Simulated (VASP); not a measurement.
SiBF, 3 atoms in the cell. Symmetry: Pmmm, No. 47, orthorhombic system. Conventional cell: a = 2.256 Å, b = 3.984 Å, c = 4.110 Å, α = 90.00°, β = 90.00°, γ = 90.00°. Si (site symmetry mmm) has 2 F at 1.99 Å and 2 Si at 2.26 Å within 2.6 Å. B (site symmetry mmm) has 2 F at 2.06 Å and 2 B at 2.26 Å within 2.7 Å. F (site symmetry mmm) has 2 Si at 1.99 Å and 2 B at 2.06 Å and 2 F at 2.26 Å within 2.6 Å. The cell was generated, and may not be a known phase.

- Program: VASP 6.6.1
- Task: relaxation of cell and atoms
- Functional: PBE
- Potentials or basis: VASP PAW PBE potentials, release 64 (Si, B_h, F_h)
- Cutoff: 1350 eV
- k mesh: 8 × 4 × 4
- Occupations: gaussian, width 0.1 eV
- Spin: no spin polarisation
- Dipole correction: no
- Further INCAR settings: ALGO = Normal; EDIFF = 1e-07; IBRION = 2; EDIFFG = -0.04; NSW = 90; ISIF = 3

Potentials or basis: VASP PAW PBE potentials, release 64 (Si, B_h, F_h).

Launch:

```bash
$ cat potpaw_PBE.64/Si/POTCAR potpaw_PBE.64/B_h/POTCAR potpaw_PBE.64/F_h/POTCAR > POTCAR
$ mpirun -np 1 vasp_std > vasp.out
```

Hardware: 1 thread of Intel(R) Xeon(R) Platinum 8259CL CPU @ 2.50GHz (Skylake/Cascade Lake), with other jobs on the host.

Q: How long does it take, and how much memory?

A: Run time: 5.8 min on 1 thread of Intel(R) Xeon(R) Platinum 8259CL CPU @ 2.50GHz (Skylake/Cascade Lake), with other jobs on the host, peak memory 0.31 GiB. Counts: scf iterations 76, k points 45, ion steps 10.
